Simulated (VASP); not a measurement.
# LiPr3N2 (R32) in VASP: single point with PBE

Aim: the single point of LiPr3N2 with PBE.

Program: VASP 6.6.1. These are calculated values, not measurements. Logs are shortened: lines on timing, memory, paths and dates and some standing lists are left out, and cuts for length are marked.

### 1 The cell of the first run

The typed cell holds 6 atoms: a = 5.308 Å, b = 5.308 Å, c = 5.308 Å, α = 91.85°, β = 91.85°, γ = 91.85°.

The cell was generated, and may not be a known phase.

### 2 Single point, PBE

The input, INCAR:

```
SYSTEM = LiPr3N2
PREC = Accurate
ENCUT = 750
EDIFF = 1E-6
ISMEAR = 0
SIGMA = 0.2
LREAL = .False.
LASPH = .True.
NELM = 200
ALGO = Normal
ISIF = 2
LWAVE = .False.
LCHARG = .True.
GGA = PE
LELF = .True.
LVHAR = .True.
NBANDS = 32
GGA_COMPAT = .False.
LMAXMIX = 6
```

The input, KPOINTS:

```
regular mesh
0
Gamma
  3 3 3
  0 0 0
```

The input, POSCAR:

```
LiPr3N2
1.0
    3.8133390587      2.2016323336      2.9636289363
   -3.8133390587      2.2016323336      2.9636289363
    0.0000000000     -4.4032646625      2.9636289398
Li Pr N
1 3 2
Direct
    0.0000000000      0.0000000000      0.0000000000
    0.5000664566      0.4999335434      0.0000000000
    0.0000000000      0.5000664566      0.4999335434
    0.4999335434      0.0000000000      0.5000664566
    0.7759905054      0.7759905054      0.7759905054
    0.2240094946      0.2240094946      0.2240094946
```

Potentials or basis: VASP PAW PBE potentials, release 64 (Li_sv, Pr_3, N), 4f in core.

Run with:

```sh
$ cat potpaw_PBE.64/Li_sv/POTCAR potpaw_PBE.64/Pr_3/POTCAR potpaw_PBE.64/N/POTCAR > POTCAR
$ mpirun -np 1 vasp_std > vasp.out
```

OUTCAR:

```text
SYSTEM = LiPr3N2
   PREC = Accurate
   ENCUT = 750
   EDIFF = 1E-6
   ISMEAR = 0
   LREAL = .False.
   LASPH = .True.
   NELM = 200
   ISIF = 2
   GGA = PE

 ion  position               nearest neighbor table
   1  0.000  0.000  0.000-   5 1.99   6 1.99
   2  0.500  0.500  0.000-   5 2.41   6 2.41   3 3.69   4 3.69   4 3.69   3 3.69   3 3.81   4 3.81
                             3 3.81   4 3.81
   3  0.000  0.500  0.500-   5 2.41   6 2.41   4 3.69   2 3.69   4 3.69   2 3.69   2 3.81   2 3.81
                             4 3.81   4 3.81
   4  0.500  0.000  0.500-   6 2.41   5 2.41   3 3.69   2 3.69   3 3.69   2 3.69   2 3.81   2 3.81
                             3 3.81   3 3.81
   5  0.776  0.776  0.776-   1 1.99   2 2.41   3 2.41   4 2.41
   6  0.224  0.224  0.224-   1 1.99   2 2.41   4 2.41   3 2.41

  LATTYP: Found a trigonal (rhomboedric) cell.
 ALAT       =     5.3077147795
 COS(alpha) =    -0.0323469641

  Lattice vectors:

 A1 = (   3.8133390587,   2.2016323336,   2.9636289363)
 A2 = (  -3.8133390587,   2.2016323336,   2.9636289363)
 A3 = (   0.0000000000,  -4.4032646625,   2.9636289398)

Analysis of symmetry for initial positions (statically):
=====================================================================
 Subroutine PRICEL returns:
 Original cell was already a primitive cell.

 Routine SETGRP: Setting up the symmetry group for a
 trigonal (rhombohedral) supercell.

 Subroutine GETGRP returns: Found  6 space group operations
 (whereof  6 operations were pure point group operations)
 out of a pool of 12 trial point group operations.

The static configuration has the point symmetry D_3 .

Analysis of symmetry for dynamics (positions and initial velocities):
=====================================================================
 Subroutine PRICEL returns:
 Original cell was already a primitive cell.

 Routine SETGRP: Setting up the symmetry group for a
 trigonal (rhombohedral) supercell.

 Subroutine GETGRP returns: Found  6 space group operations
 (whereof  6 operations were pure point group operations)
 out of a pool of 12 trial point group operations.

The dynamic configuration has the point symmetry D_3 .

 Subroutine INISYM returns: Found  6 space group operations
 (whereof  6 operations are pure point group operations),
 and found     1 'primitive' translations

----------------------------------------------------------------------------------------

                                     Primitive cell

  volume of cell :     149.2881

  direct lattice vectors                    reciprocal lattice vectors
     3.813339059  2.201632334  2.963628936     0.131118684  0.075701408  0.112474719
    -3.813339059  2.201632334  2.963628936    -0.131118684  0.075701408  0.112474719
     0.000000000 -4.403264662  2.963628940     0.000000000 -0.151402815  0.112474720

  length of vectors
     5.307714780  5.307714780  5.307714780     0.188609053  0.188609053  0.188609053

  position of ions in fractional coordinates (direct lattice)
     0.000000000  0.000000000  0.000000000
     0.500066457  0.499933543  0.000000000
     0.000000000  0.500066457  0.499933543
     0.499933543  1.000000000  0.500066457
     0.775990505  0.775990505  0.775990505
     0.224009495  0.224009495  0.224009495

  ion indices of the primitive-cell ions
   primitive index   ion index
                 1           1
                 2           2
                 3           3
                 4           4
                 5           5
                 6           6

----------------------------------------------------------------------------------------

 KPOINTS: regular mesh

Automatic generation of k-mesh.
 Grid dimensions read from file:
 generate k-points for:    3    3    3

 Generating k-lattice:

  Cartesian coordinates                     Fractional coordinates (reciprocal lattice)
     0.043706228  0.025233803  0.037491573     0.333333333  0.000000000  0.000000000
    -0.043706228  0.025233803  0.037491573     0.000000000  0.333333333  0.000000000
     0.000000000 -0.050467605  0.037491573     0.000000000  0.000000000  0.333333333

  Length of vectors
     0.062869684  0.062869684  0.062869684

  Shift w.r.t. Gamma in fractional coordinates (k-lattice)
     0.000000000  0.000000000  0.000000000

 Subroutine IBZKPT returns following result:
 ===========================================

 Found      6 irreducible k-points:

 Following reciprocal coordinates:
            Coordinates               Weight
  0.000000  0.000000  0.000000      1.000000
  0.333333  0.000000  0.000000      6.000000
  0.333333  0.333333  0.000000      6.000000
 -0.333333  0.333333  0.000000      6.000000
  0.333333  0.333333  0.333333      2.000000
 -0.333333  0.333333  0.333333      6.000000
   k-points           NKPTS =      6   k-points in BZ     NKDIM =      6   number of bands    NBANDS=     32
   number of dos      NEDOS =    301   number of ions     NIONS =      6
   total plane-waves  NPLWV = 110592
   dimension x,y,z NGX =    48 NGY =   48 NGZ =   48
   dimension x,y,z NGXF=    96 NGYF=   96 NGZF=   96
   ions per type =               1   3   2
   NGX,Y,Z   is equivalent  to a cutoff of  15.03, 15.03, 15.03 a.u.
   NGXF,Y,Z  is equivalent  to a cutoff of  30.07, 30.07, 30.07 a.u.
 SYSTEM =  LiPr3N2
   PREC   = accura    normal or accurate (medium, high low for compatibility)
   ISTART =      0    job   : 0-new  1-cont  2-samecut
   ICHARG =      2    charge: 1-file 2-atom 10-const
   ISPIN  =      1    spin polarized calculation?
   LNONCOLLINEAR =      F non collinear calculations
   LSORBIT =      F    spin-orbit coupling
   LASPH  =      T    aspherical Exc in radial PAW
   ENCUT  =  750.0 eV  55.12 Ry    7.42 a.u.  11.85 11.85 11.85*2*pi/ulx,y,z
   NELM   =    200;   NELMIN=  2; NELMDL= -5     # of ELM steps
   EDIFF  = 0.1E-05   stopping-criterion for ELM
   LREAL  =      F    real-space projection
   EDIFFG = 0.1E-04   stopping-criterion for IOM
   NSW    =      0    number of steps for IOM
   IBRION =     -1    ionic relax: 0-MD 1-quasi-New 2-CG
   NFREE  =      0    steps in history (QN), initial steepest desc. (CG)
   ISIF   =      2    stress and relaxation
   ISYM   =      2    0-nonsym 1-usesym 2-fastsym
   POTIM  = 0.5000    time-step for ionic-motion
   TEBEG  =    0.0;   TEEND  =   0.0 temperature during run
   PSTRESS=    0.0 pullay stress
   NELECT =      46.0000    total number of electrons
   NUPDOWN=      -1.0000    fix difference up-down
   EMIN   =  10.00;   EMAX   =-10.00  energy-range for DOS
   EFERMI =   0.00;   METHOD = LEGACY
   ISMEAR =     0;   SIGMA  =   0.20  broadening in eV -4-tet -1-fermi 0-gaus
   EFERMI_NEDOS =   21; number of points for ismear=-14 and -15
   IALGO  =     38    algorithm
   IMIX   =      4    mixing-type and parameters
     AMIX     =   0.40;   BMIX     =  1.00
     AMIX_MAG =   1.60;   BMIX_MAG =  1.00
  volume/ion in A,a.u.               =      24.88       167.91
  Fermi-wavevector in a.u.,A,eV,Ry     =   1.105738  2.089542 16.635260  1.222657
  Thomas-Fermi vector in A             =   2.242230
   LORBIT       =      0    0 simple, 1 ext, 2 COOP (PROOUT), +10 PAW based schemes
   GGA     = PE    functional components
   LHFCALC =     F    Hartree Fock is set to
   AEXX    =    0.0000 exact exchange contribution
   IVDW    =     0    specifies the selected vdW correction
   LEPSILON=     F    determine dielectric tensor
   LRPA    =     F    only Hartree local field effects (RPA)
 non-spin polarized calculation
 Gauss-broadening in eV      SIGMA  =   0.20
  energy-cutoff  :      750.00
  volume of cell :      149.29
 maximum number of plane-waves:      6987
   NGX = 23   NGY = 23   NGZ = 23

 number of electron      45.9999995 magnetization

 Free energy of the ion-electron system (eV)
  ---------------------------------------------------
  ext. energy  EPLUGINS =         0.00000000
  ---------------------------------------------------
  free energy    TOTEN  =       -34.52053529 eV

  energy without entropy =      -34.39591394  energy(sigma->0) =      -34.45822462

 E-fermi :   2.9464     XC(G=0):  -9.1242

 val. band max:        2.8496533223   @ k =   0.3333   0.3333   0.0000
 cond. band min:       2.9958766566   @ k =  -0.3333   0.3333   0.0000
 fundamental gap:      0.1462233343
 Fermi energy:         2.9464276678

 k-point     1 :       0.0000    0.0000    0.0000
  band No.  band energies     occupation
      1     -42.3376      2.00000
      2     -33.3754      2.00000
      3     -33.2467      2.00000
      4     -33.2467      2.00000
      5     -16.0248      2.00000
      6     -15.8010      2.00000
[... 24 lines left out ...]
     31       7.1544      0.00000
     32       7.1544      0.00000

 k-point     2 :       0.3333    0.0000    0.0000
  band No.  band energies     occupation
      1     -42.3376      2.00000
      2     -33.3484      2.00000
      3     -33.2740      2.00000
      4     -33.2465      2.00000
      5     -15.8479      2.00000
      6     -15.7181      2.00000
[... 24 lines left out ...]
     31       6.3502      0.00000
     32       6.6080      0.00000

 k-point     3 :       0.3333    0.3333    0.0000
  band No.  band energies     occupation
      1     -42.3376      2.00000
      2     -33.3236      2.00000
      3     -33.2827      2.00000
      4     -33.2622      2.00000
      5     -15.8858      2.00000
      6     -15.6460      2.00000
[... 24 lines left out ...]
     31       6.1712      0.00000
     32       6.1940      0.00000

 k-point     4 :      -0.3333    0.3333    0.0000
  band No.  band energies     occupation
      1     -42.3376      2.00000
      2     -33.3281      2.00000
      3     -33.2749      2.00000
      4     -33.2655      2.00000
      5     -15.7635      2.00000
      6     -15.6633      2.00000
[... 24 lines left out ...]
     31       6.0546      0.00000
     32       6.3836      0.00000

 k-point     5 :       0.3333    0.3333    0.3333
  band No.  band energies     occupation
      1     -42.3376      2.00000
      2     -33.3030      2.00000
      3     -33.2825      2.00000
      4     -33.2823      2.00000
      5     -16.0826      2.00000
      6     -15.6720      2.00000
[... 24 lines left out ...]
     31       5.6085      0.00000
     32       5.6095      0.00000

 k-point     6 :      -0.3333    0.3333    0.3333
  band No.  band energies     occupation
      1     -42.3376      2.00000
      2     -33.3137      2.00000
      3     -33.2824      2.00000
      4     -33.2716      2.00000
      5     -15.9411      2.00000
      6     -15.7748      2.00000
[... 24 lines left out ...]
     31       6.4930      0.00000
     32       6.5491      0.00000

------------------------ aborting loop because EDIFF is reached ----------------------------------------

  FORCE on cell =-STRESS in cart. coord.  units (eV):
  Direction    XX          YY          ZZ          XY          YZ          ZX
  --------------------------------------------------------------------------------------
  -------------------------------------------------------------------------------------
  Total       -0.1909633     -0.1909633      0.1807330      0.0000000      0.0000000      0.0000000
  in kB       -2.0494403     -2.0494403      1.9396475      0.0000000      0.0000000      0.0000000
  external PRESSURE =      -0.7197443 kB  Pullay stress =       0.0000000 kB

 VOLUME and BASIS-vectors are now :
 -----------------------------------------------------------------------------
  energy-cutoff  :      750.00
  volume of cell :      149.29
      direct lattice vectors                 reciprocal lattice vectors
     3.813339059  2.201632334  2.963628936     0.131118684  0.075701408  0.112474719
    -3.813339059  2.201632334  2.963628936    -0.131118684  0.075701408  0.112474719
     0.000000000 -4.403264662  2.963628940     0.000000000 -0.151402815  0.112474720

 POSITION                                       TOTAL-FORCE (eV/Angst)
 -----------------------------------------------------------------------------------
      0.00000      0.00000      0.00000        -0.000000      0.000000      0.000000
      0.00051      2.20163      2.96363        -0.000744      0.000000     -0.000000
     -1.90692     -1.10038      2.96363         0.000372     -0.000645      0.000000
      1.90642     -1.10126      2.96363         0.000372      0.000645     -0.000000
      0.00000      0.00000      6.89924        -0.000000     -0.000000     -0.044654
      0.00000      0.00000      1.99164        -0.000000      0.000000      0.044654
 -----------------------------------------------------------------------------------
    total drift:                               -0.000000     -0.000000      0.000000

  FREE ENERGIE OF THE ION-ELECTRON SYSTEM (eV)
  ---------------------------------------------------
  free  energy   TOTEN  =       -34.5205352876 eV

  energy  without entropy=      -34.3959139442  energy(sigma->0) =      -34.45822462
```

Wall time 34 s (1 thread of Intel Xeon 6975P-C (Granite Rapids), shared host); peak memory 0.33 GiB.

Results:

```
Free energy            : -34.5205 eV
Pressure               : -0.1 GPa
Largest force          : 0.045 eV/Å
Band gap on the k mesh : zero (bands 23 and 24 overlap by 0.72 eV)
```

Forces on the atoms (eV/Å):
```
Li   0.000  0.000  0.000
Pr  -0.001  0.000  0.000
Pr   0.000 -0.001  0.000
Pr   0.000  0.001  0.000
N    0.000  0.000 -0.045
N    0.000  0.000  0.045
```

Levels at points of the mesh, in eV from the Fermi level:
```tsv
k point	band 21	band 22	band 23	band 24	band 25	band 26
(0.00, 0.00, 0.00)	-0.84	-0.84	-0.67	-0.67	0.40	0.46
```

Caveat: the k points lie up to 0.40 Å⁻¹ apart, too coarse for converged energies and pressures of a metal; spin-orbit coupling is left out, which moves the levels of the heavy elements; the 4f electrons are frozen in the core, so they carry no moment and show no levels; the run has no spin polarisation. Spin polarisation is off, so any magnetic state and its effect on volume and gap are missing.

The gap in the log of VASP goes by the Fermi energy; the results here count the filled bands.